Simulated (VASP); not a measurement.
## CaO: single point with r2SCAN+rVV10

The system is CaO.

```
CELL_PARAMETERS angstrom
0.00000 2.24174 2.24174
2.24174 0.00000 2.24174
2.24174 2.24174 0.00000
ATOMIC_POSITIONS crystal
Ca 0.00000 0.00000 0.00000
O 0.50000 0.50000 0.50000
```

```yaml
Program: VASP 6.6.1
Task: single point
Functional: r2SCAN
Dispersion: rVV10
Potentials_or_basis: VASP PAW PBE potentials, release 64 (Ca_sv, O)
Cutoff: 660 eV
k_mesh: 10 × 10 × 10
Occupations: gaussian, width 0.02 eV
Spin: no spin polarisation
```

```yaml
Pressure: 37.2 GPa
Band_gap_on_the_k_mesh: 3.98 eV (least direct gap 4.25 eV)
```

Levels at points of the mesh, in eV from the valence-band top:
| k point | band 6 | band 7 | band 8 | band 9 | band 10 | band 11 |
| --- | --- | --- | --- | --- | --- | --- |
| (0.00, 0.00, 0.00) | 0.00 | 0.00 | 0.00 | 7.29 | 7.29 | 7.29 |
| (0.50, 0.00, 0.00) | -3.15 | -1.71 | -1.71 | 8.71 | 10.23 | 10.23 |
| (0.50, 0.50, 0.00) | -1.06 | -0.27 | -0.27 | 3.98 | 10.46 | 10.86 |

Run time: 4.8 min on 1 thread of Intel(R) Xeon(R) Processor (Emerald Rapids), on a shared host, peak memory 0.28 GiB.

Caveat: the cell stands under pressure; the PAW data sets were made with another functional, which shifts forces and pressure a little. A k mesh can miss the band edges.
